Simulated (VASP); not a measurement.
A run of VASP 6.6.1 is set up as follows.

The input INCAR:

```
PREC = Accurate
ENCUT = 520
EDIFF = 1E-6
ISMEAR = -1
SIGMA = 0.05
LREAL = False
LASPH = True
NELM = 60
ALGO = Normal
ISIF = 2
LWAVE = False
LCHARG = True
GGA = PE
LELF = True
LVHAR = True
NBANDS = 27
```

File KPOINTS:

```
Automatic mesh
0
Gamma
  4 8 8
```

The input POSCAR:

```
MnO
1.0
    0.0000000000      4.4460000000      4.4460000000
    2.2230000000      0.0000000000      2.2230000000
    2.2230000000      2.2230000000      0.0000000000
Mn O
2 2
Direct
    0.0000000000      0.0000000000      0.0000000000
    0.5000000000      0.0000000000      0.0000000000
    0.2500000000      0.5000000000      0.5000000000
    0.7500000000      0.5000000000      0.5000000000
```

Potentials or basis: VASP PAW PBE potentials, release 64 (Mn_pv, O).

Command:

```sh
$ cat potpaw_PBE.64/Mn_pv/POTCAR potpaw_PBE.64/O/POTCAR > POTCAR
$ mpirun -np 1 vasp_std > vasp.out
```

**Question.** Predict the band gap on the k mesh.

**Answer.** Zero (bands 19 and 20 overlap by 0.75 eV).

**Question.** Predict the pressure.

**Answer.** -33.7 GPa.

Caveat: the cell stands under tension; the run has no spin polarisation; semilocal functionals often make such compounds metallic where correlation or magnetic order opens a gap, which also shifts bond lengths. Spin polarisation is off, so any magnetic state and its effect on volume and gap are missing.

Time and hardware: the PBE single point behind this (4 atoms in its input) took 17 s on one MPI rank of Intel Xeon 6975P-C (Granite Rapids). The host was shared with other jobs.
